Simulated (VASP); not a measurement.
# GaAs (R3m) in VASP: single point with HSE06

Aim: the single point of GaAs with HSE06.

All numbers are computed with VASP 6.6.1; they aren't measurements. Logs are shortened: lines on timing, memory, paths and dates and some standing lists are left out, and cuts for length are marked.

## (1) The cell of the first run

It takes space group R3m (No. 160, trigonal). The conventional cell has a = 3.946 Å, b = 3.946 Å, c = 9.879 Å, α = 90.00°, β = 90.00°, γ = 120.00°. Within 3.2 Å of Ga (site symmetry 3m) lie 4 As at 2.43 to 2.45 Å. As (site symmetry 3m) has 4 Ga at 2.43 to 2.45 Å within 3.2 Å.

## (2) Single point, HSE06 (epitaxial 111 strain -1.5%)

POSCAR reads:

```
GaAs
1.0
    0.0407578471      2.8313466659      2.8313466659
    2.8313466659      0.0407578471      2.8313466659
    2.8313466659      2.8313466659      0.0407578471
Ga As
1 1
Direct
    0.0009752656      0.0009752656      0.0009752656
    0.2490247344      0.2490247344      0.2490247344
```

INCAR.step1 reads:

```
  ALGO = Normal
  EDIFF = 1E-5
  ENCUT = 520
  GGA = PE
  ISIF = 2
  ISMEAR = 0
  KPAR = 4
  LASPH = True
  LCHARG = False
  LREAL = False
  LWAVE = True
  NBANDS = 16
  NELM = 80
  PREC = Accurate
  SIGMA = 0.01
```

INCAR.step2 reads:

```
  ALGO = Normal
  EDIFF = 1E-6
  ENCUT = 520
  GGA = PE
  HFSCREEN = 0.2079
  ISIF = 2
  ISMEAR = 0
  ISTART = 1
  KPAR = 4
  LASPH = True
  LCHARG = False
  LHFCALC = True
  LREAL = False
  LWAVE = False
  NBANDS = 16
  NELM = 80
  PREC = Accurate
  PRECFOCK = Normal
  SIGMA = 0.01
```

KPOINTS reads:

```
k-points
0
Gamma
  6 6 6
```

Potentials or basis: VASP PAW PBE potentials, release 64 (Ga_d, As).

Command:

```
$ cat potpaw_PBE.64/Ga_d/POTCAR potpaw_PBE.64/As/POTCAR > POTCAR
$ cp INCAR.step1 INCAR
$ mpirun -np 4 vasp_std > vasp.out
$ cp INCAR.step2 INCAR
$ mpirun -np 4 vasp_std > vasp.out
```

OUTCAR:

```text
EDIFF = 1E-6
   ENCUT = 520
   GGA = PE
   HFSCREEN = 0.2079
   ISIF = 2
   ISMEAR = 0
   ISTART = 1
   LASPH = True
   LHFCALC = True
   LREAL = False
   NELM = 80
   PREC = Accurate
   PRECFOCK = Normal

 ion  position               nearest neighbor table
   1  0.001  0.001  0.001-   2 2.43   2 2.43   2 2.43   2 2.45
   2  0.249  0.249  0.249-   1 2.43   1 2.43   1 2.43   1 2.45

  LATTYP: Found a trigonal (rhomboedric) cell.
 ALAT       =     4.0043362855
 COS(alpha) =     0.5143419246

  Lattice vectors:

 A1 = (   0.0407578471,   2.8313466659,   2.8313466659)
 A2 = (   2.8313466659,   0.0407578471,   2.8313466659)
 A3 = (   2.8313466659,   2.8313466659,   0.0407578471)

Analysis of symmetry for initial positions (statically):
=====================================================================
 Subroutine PRICEL returns:
 Original cell was already a primitive cell.

 Routine SETGRP: Setting up the symmetry group for a
 trigonal (rhombohedral) supercell.

 Subroutine GETGRP returns: Found  6 space group operations
 (whereof  6 operations were pure point group operations)
 out of a pool of 12 trial point group operations.

The static configuration has the point symmetry C_3v.

Analysis of symmetry for dynamics (positions and initial velocities):
=====================================================================
 Subroutine PRICEL returns:
 Original cell was already a primitive cell.

 Routine SETGRP: Setting up the symmetry group for a
 trigonal (rhombohedral) supercell.

 Subroutine GETGRP returns: Found  6 space group operations
 (whereof  6 operations were pure point group operations)
 out of a pool of 12 trial point group operations.

The dynamic configuration has the point symmetry C_3v.

 Subroutine INISYM returns: Found  6 space group operations
 (whereof  6 operations are pure point group operations),
 and found     1 'primitive' translations

----------------------------------------------------------------------------------------

                                     Primitive cell

  volume of cell :      44.4150

  direct lattice vectors                    reciprocal lattice vectors
     0.040757847  2.831346666  2.831346666    -0.180454062  0.177893250  0.177893250
     2.831346666  0.040757847  2.831346666     0.177893250 -0.180454062  0.177893250
     2.831346666  2.831346666  0.040757847     0.177893250  0.177893250 -0.180454062

  length of vectors
     4.004336285  4.004336285  4.004336285     0.309605693  0.309605693  0.309605693

  position of ions in fractional coordinates (direct lattice)
     0.000975266  0.000975266  0.000975266
     0.249024734  0.249024734  0.249024734

  ion indices of the primitive-cell ions
   primitive index   ion index
                 1           1
                 2           2

----------------------------------------------------------------------------------------

 KPOINTS: k-points

Automatic generation of k-mesh.
 Grid dimensions read from file:
 generate k-points for:    6    6    6

 Generating k-lattice:

  Cartesian coordinates                     Fractional coordinates (reciprocal lattice)
    -0.030075677  0.029648875  0.029648875     0.166666667 -0.000000000 -0.000000000
     0.029648875 -0.030075677  0.029648875    -0.000000000  0.166666667 -0.000000000
     0.029648875  0.029648875 -0.030075677    -0.000000000 -0.000000000  0.166666667

  Length of vectors
     0.051600949  0.051600949  0.051600949

  Shift w.r.t. Gamma in fractional coordinates (k-lattice)
     0.000000000  0.000000000  0.000000000

 Subroutine IBZKPT returns following result:
 ===========================================

 Found     32 irreducible k-points:

 Following reciprocal coordinates:
            Coordinates               Weight
  0.000000  0.000000  0.000000      1.000000
  0.166667  0.000000  0.000000      6.000000
  0.333333  0.000000  0.000000      6.000000
  0.500000  0.000000  0.000000      3.000000
  0.166667  0.166667  0.000000      6.000000
  0.333333  0.166667  0.000000     12.000000
[... 16 lines left out ...]
  0.500000  0.500000  0.166667      6.000000
 -0.333333  0.500000  0.166667     12.000000
 [... further k-points ...]
   k-points           NKPTS =     32   k-points in BZ     NKDIM =    216   number of bands    NBANDS=     16
   number of dos      NEDOS =    301   number of ions     NIONS =      2
   total plane-waves  NPLWV =  27000
   dimension x,y,z NGX =    30 NGY =   30 NGZ =   30
   dimension x,y,z NGXF=    60 NGYF=   60 NGZF=   60
   ions per type =               1   1
   NGX,Y,Z   is equivalent  to a cutoff of  12.45, 12.45, 12.45 a.u.
   NGXF,Y,Z  is equivalent  to a cutoff of  24.91, 24.91, 24.91 a.u.
 SYSTEM =  unknown system
   PREC   = accura    normal or accurate (medium, high low for compatibility)
   ISTART =      1    job   : 0-new  1-cont  2-samecut
   ICHARG =      0    charge: 1-file 2-atom 10-const
   ISPIN  =      1    spin polarized calculation?
   LNONCOLLINEAR =      F non collinear calculations
   LSORBIT =      F    spin-orbit coupling
   LASPH  =      T    aspherical Exc in radial PAW
   ENCUT  =  520.0 eV  38.22 Ry    6.18 a.u.   7.45  7.45  7.45*2*pi/ulx,y,z
   NELM   =     80;   NELMIN=  2; NELMDL=  0     # of ELM steps
   EDIFF  = 0.1E-05   stopping-criterion for ELM
   LREAL  =      F    real-space projection
   EDIFFG = 0.1E-04   stopping-criterion for IOM
   NSW    =      0    number of steps for IOM
   IBRION =     -1    ionic relax: 0-MD 1-quasi-New 2-CG
   NFREE  =      0    steps in history (QN), initial steepest desc. (CG)
   ISIF   =      2    stress and relaxation
   ISYM   =      3    0-nonsym 1-usesym 2-fastsym
   POTIM  = 0.5000    time-step for ionic-motion
   TEBEG  =    0.0;   TEEND  =   0.0 temperature during run
   PSTRESS=    0.0 pullay stress
   NELECT =      18.0000    total number of electrons
   NUPDOWN=      -1.0000    fix difference up-down
   EMIN   =  10.00;   EMAX   =-10.00  energy-range for DOS
   EFERMI =   0.00;   METHOD = LEGACY
   ISMEAR =     0;   SIGMA  =   0.01  broadening in eV -4-tet -1-fermi 0-gaus
   EFERMI_NEDOS =   21; number of points for ismear=-14 and -15
   IALGO  =     38    algorithm
   IMIX   =      1    mixing-type and parameters
     AMIX     =   0.40;   BMIX     =  1.00
     AMIX_MAG =   1.60;   BMIX_MAG =  1.00
  volume/ion in A,a.u.               =      22.21       149.86
  Fermi-wavevector in a.u.,A,eV,Ry     =   1.211498  2.289398 19.969627  1.467726
  Thomas-Fermi vector in A             =   2.347011
   LORBIT       =      0    0 simple, 1 ext, 2 COOP (PROOUT), +10 PAW based schemes
   GGA     = PE    functional components
   LHFCALC =     T    Hartree Fock is set to
   PRECFOCK=normal    Normal, Fast or Accurate (Low or Medium for compatibility)
   ENCUT4O =  -1.0   cutoff for four orbital integrals eV
   NKREDX  =     1    reduce k-point grid by
   NKREDY  =     1    reduce k-point grid by
   NKREDZ  =     1    reduce k-point grid by
   AEXX    =    0.2500 exact exchange contribution
   HFSCREEN=    0.2079 screening length (either q_TF or 0.3 A-1)
   HFSCREENC=   0.2079 screening length for correlation (either q_TF or 0.3 A-1)
   ENCUTFOCK=  -1.0 apply spherical cutoff to Coloumb kernel
   IVDW    =     0    specifies the selected vdW correction
   LEPSILON=     F    determine dielectric tensor
   LRPA    =     F    only Hartree local field effects (RPA)
 non-spin polarized calculation
 Gauss-broadening in eV      SIGMA  =   0.01
  energy-cutoff  :      520.00
  volume of cell :       44.41
 maximum number of plane-waves:      1243
 NGX is ok and might be reduce to    30
  NGX = 24; NGY = 24; NGZ = 24

 number of electron      18.0000007 magnetization

 Free energy of the ion-electron system (eV)
  ---------------------------------------------------
  ext. energy  EPLUGINS =         0.00000000
  ---------------------------------------------------
  free energy    TOTEN  =        -9.83302667 eV

  energy without entropy =       -9.83302667  energy(sigma->0) =       -9.83302667

 E-fermi :   3.7809     XC(G=0):  -8.0268

 val. band max:        3.7293251350   @ k =   0.0000   0.0000   0.0000
 cond. band min:       5.2107704328   @ k =   0.0000   0.0000   0.0000
 fundamental gap:      1.4814452978
 Fermi energy:         3.7808846443

 k-point     1 :       0.0000    0.0000    0.0000
  band No.  band energies     occupation
      1     -13.7256      2.00000
      2     -13.7256      2.00000
      3     -13.7245      2.00000
      4     -13.6404      2.00000
      5     -13.6404      2.00000
      6     -10.4253      2.00000
[... 8 lines left out ...]
     15      14.8120      0.00000
     16      14.8120      0.00000

 k-point     2 :       0.1667    0.0000    0.0000
  band No.  band energies     occupation
      1     -13.7411      2.00000
      2     -13.7198      2.00000
      3     -13.7187      2.00000
      4     -13.6409      2.00000
      5     -13.6404      2.00000
      6     -10.0685      2.00000
[... 8 lines left out ...]
     15      13.7034      0.00000
     16      13.7479      0.00000

 k-point     3 :       0.3333    0.0000    0.0000
  band No.  band energies     occupation
      1     -13.7705      2.00000
      2     -13.7099      2.00000
      3     -13.7086      2.00000
      4     -13.6401      2.00000
      5     -13.6385      2.00000
      6      -9.1318      2.00000
[... 8 lines left out ...]
     15      14.2279      0.00000
     16      14.5347      0.00000

 k-point     4 :       0.5000    0.0000    0.0000
  band No.  band energies     occupation
      1     -13.7845      2.00000
      2     -13.7061      2.00000
      3     -13.7047      2.00000
      4     -13.6386      2.00000
      5     -13.6363      2.00000
      6      -8.4191      2.00000
[... 8 lines left out ...]
     15      16.5649      0.00000
     16      17.0706      0.00000

 k-point     5 :       0.1667    0.1667    0.0000
  band No.  band energies     occupation
      1     -13.7508      2.00000
      2     -13.7144      2.00000
      3     -13.7132      2.00000
      4     -13.6452      2.00000
      5     -13.6375      2.00000
      6      -9.9544      2.00000
[... 8 lines left out ...]
     15      14.5121      0.00000
     16      15.2883      0.00000

 k-point     6 :       0.3333    0.1667    0.0000
  band No.  band energies     occupation
      1     -13.7738      2.00000
      2     -13.7060      2.00000
      3     -13.7022      2.00000
      4     -13.6479      2.00000
      5     -13.6355      2.00000
      6      -9.2000      2.00000
[... 8 lines left out ...]
     15      15.5440      0.00000
     16      15.6859      0.00000
[... 267 lines left out ...]
 k-point    21 :      -0.3333    0.3333    0.1667
  band No.  band energies     occupation
      1     -13.7959      2.00000
      2     -13.6982      2.00000
      3     -13.6872      2.00000
      4     -13.6486      2.00000
      5     -13.6370      2.00000
      6      -7.8130      2.00000
[... 8 lines left out ...]
     15      17.2533      0.00000
     16      17.9796      0.00000

 k-point    22 :      -0.1667    0.3333    0.1667
  band No.  band energies     occupation
      1     -13.7909      2.00000
      2     -13.6988      2.00000
      3     -13.6919      2.00000
      4     -13.6505      2.00000
      5     -13.6348      2.00000
      6      -8.3743      2.00000
[... 8 lines left out ...]
     15      16.1938      0.00000
     16      18.2148      0.00000

 k-point    23 :       0.5000    0.5000    0.1667
  band No.  band energies     occupation
      1     -13.8026      2.00000
      2     -13.6865      2.00000
      3     -13.6857      2.00000
      4     -13.6575      2.00000
      5     -13.6320      2.00000
      6      -7.9300      2.00000
[... 8 lines left out ...]
     15      17.0276      0.00000
     16      17.8613      0.00000

 k-point    24 :      -0.3333    0.5000    0.1667
  band No.  band energies     occupation
      1     -13.8041      2.00000
      2     -13.6911      2.00000
      3     -13.6807      2.00000
      4     -13.6553      2.00000
      5     -13.6339      2.00000
      6      -7.5571      2.00000
[... 8 lines left out ...]
     15      17.2024      0.00000
     16      18.3116      0.00000

 [... further k-points ...]

------------------------ aborting loop because EDIFF is reached ----------------------------------------

  FORCE on cell =-STRESS in cart. coord.  units (eV):
  Direction    XX          YY          ZZ          XY          YZ          ZX
  --------------------------------------------------------------------------------------
  -------------------------------------------------------------------------------------
  Total        0.6552472      0.6552472      0.6552472     -0.2551552     -0.2551552     -0.2551552
  in kB       23.6366709     23.6366709     23.6366709     -9.2041898     -9.2041898     -9.2041898
  external PRESSURE =      23.6366709 kB  Pullay stress =       0.0000000 kB

 VOLUME and BASIS-vectors are now :
 -----------------------------------------------------------------------------
  energy-cutoff  :      520.00
  volume of cell :       44.41
      direct lattice vectors                 reciprocal lattice vectors
     0.040757847  2.831346666  2.831346666    -0.180454062  0.177893250  0.177893250
     2.831346666  0.040757847  2.831346666     0.177893250 -0.180454062  0.177893250
     2.831346666  2.831346666  0.040757847     0.177893250  0.177893250 -0.180454062

 POSITION                                       TOTAL-FORCE (eV/Angst)
 -----------------------------------------------------------------------------------
      0.00556      0.00556      0.00556         0.001587      0.001587      0.001587
      1.42030      1.42030      1.42030        -0.001587     -0.001587     -0.001587
 -----------------------------------------------------------------------------------
    total drift:                                0.000108      0.000110      0.000135

  FREE ENERGIE OF THE ION-ELECTRON SYSTEM (eV)
  ---------------------------------------------------
  free  energy   TOTEN  =        -9.8330266733 eV

  energy  without entropy=       -9.8330266733  energy(sigma->0) =       -9.83302667
```

Wall time 23 min (4 MPI ranks of Intel Xeon Platinum 8259CL at 2.50GHz (Skylake/Cascade Lake), shared host); peak memory 0.29 GiB.

Results:

```
Free energy            : -9.8330 eV
Pressure               : 2.4 GPa
Band gap on the k mesh : 1.48 eV
```

Forces in eV/Å, atoms in the order of the input:
```
Ga   0.002  0.002  0.002
As  -0.002 -0.002 -0.002
```

Caveat: the cell differs from its parent crystal (epitaxial 111 strain -1.5%); the PAW data sets were made with another functional, which shifts forces and pressure a little.
